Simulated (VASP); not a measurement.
## GaN: single point with PBE

The system is GaN.

```
CELL_PARAMETERS angstrom
0.00000 2.23000 2.23000
2.23000 0.00000 2.23000
2.23000 2.23000 0.00000
ATOMIC_POSITIONS crystal
Ga 0.00000 0.00000 0.00000
N 0.27200 0.25000 0.23600
```

```
Program                : VASP 6.6.1
Task                   : single point
Functional             : PBE
Potentials or basis    : VASP PAW PBE potentials, release 64 (Ga_d, N)
Cutoff                 : 600 eV
k mesh                 : 3 × 3 × 3
Occupations            : gaussian, width 0.01 eV
Spin                   : no spin polarisation
Dipole correction      : no
Further INCAR settings : ALGO = Normal; EDIFF = 1e-06; NBANDS = 16
```

```
Pressure               : 12.3 GPa
Largest force          : 0.909 eV/Å
Band gap on the k mesh : 1.77 eV, direct
```

Forces in eV/Å, atoms in the order of the input:
```
Ga  -0.478  0.336  0.697
N    0.478 -0.336 -0.697
```

Stress tensor (GPa, compression positive):
```
12.32 -3.61 -1.72
-3.61 12.42  2.47
-1.72  2.47 12.09
```

Levels at points of the mesh, in eV from the valence-band top:
```csv
k point,band 7,band 8,band 9,band 10,band 11,band 12
"(0.00, 0.00, 0.00)",-0.24,-0.06,0.00,1.77,10.19,10.23
```

It took 10 s on 1 thread of Intel Xeon 6975P-C, with other jobs on the host, peak memory 0.16 GiB.

Caveat: the k points lie up to 0.81 Å⁻¹ apart. A hybrid or GW would open this gap; PBE tends to underestimate it.
